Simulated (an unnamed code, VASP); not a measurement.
Two plane-wave programs on InP

File INCAR:

```
  ALGO = Normal
  EDIFF = 1E-6
  ENCUT = 500
  GGA_COMPAT = F
  ISIF = 2
  ISMEAR = 0
  LASPH = T
  LCHARG = F
  LREAL = F
  LWAVE = F
  NBANDS = 16
  NELM = 120
  PREC = Accurate
  SIGMA = 0.01
```

The input KPOINTS:

```
k-points
0
Gamma
  8 8 8
```

The input POSCAR:

```
InP
1.0
    0.0000000000      2.9136593883      2.9136593883
    2.9136593883      0.0000000000      2.9136593883
    2.9136593883      2.9136593883      0.0000000000
In P
1 1
Direct
    0.0000000000      0.0000000000      0.0000000000
    0.7500000000      0.7500000000      0.7500000000
```

Input for the unnamed code:

```yaml
crystal:
  lattice:
    - [0.0, 2.91365938834, 2.91365938834]
    - [2.91365938834, 0.0, 2.91365938834]
    - [2.91365938834, 2.91365938834, 0.0]
  atoms:
    - { symbol: In, position: [0.0, 0.0, 0.0] }
    - { symbol: P, position: [0.75, 0.75, 0.75] }
kpoints:
  mp_grid: { grid: [8, 8, 8] }
scf:
  occupations: { method: fixed }
  initial_density: { chi_scale: 0.1 }
  lower_state_search: standard
hamiltonian:
  xc: lda
  pseudopotentials: { kind: paw }
output:
  forces: true
  stress: true
  eigenvalues: true
  eigenstates:
    nscf_kmesh: { grid: [12, 12, 12] }
    de_dk: true
    e_range: [-9, 10.57630401791]
  optics:
    e_range: [0, 25]
    de: 0.2
    sigma: 0.2
    bands: { spectra_wanted_up_to: 25 }
    nscf_kmesh: { grid: [12, 12, 12] }
checkpoint:
  write: ck
  write_wavefunctions: false
```

Alike in both runs: task single point; functional LDA; k mesh 8 × 8 × 8; no spin polarisation.

|  | VASP | unnamed code |
| --- | --- | --- |
| version | VASP 6.6.1 | unnamed code |
| potentials or method | VASP PAW LDA potentials, release 64 (In_d, P) | PAW with the unnamed code's default frozen-core files, scalar-relativistic |
| plane-wave cutoff (eV) | 500 | 420 |
| occupations | gaussian, width 0.01 eV | fixed |
| valence electrons in the cell | 18 | 18 |

```tsv
	VASP	unnamed code	unnamed code less VASP
gap on the k mesh at the Fermi level (eV)	0.60	0.58	-0.029
pressure (GPa)	0.0	0.0	-0.02
```

LDA's correlation is that of Perdew and Zunger in VASP and of Perdew and Wang (1992) in the unnamed code.

Time and hardware:

|  | unnamed code | VASP |
| --- | --- | --- |
| wall time | 52 s | not given |
| run on | 1 thread | 1 core |
| processor | Arm Neoverse V2 | Intel Xeon Platinum 8259CL (Skylake/Cascade Lake) |
| launch command | `dft run input.yaml --threads 1 --pin off --max-ram 3072MiB --backend cpu --events-out ev --progress --plain --runs-dir out` | `mpirun -np 1 vasp_std > vasp.out` |

Each time is that of a single run on a host shared with other jobs, which can slow it. A run may also have computed things that aren't shown. The unnamed code was a development build.
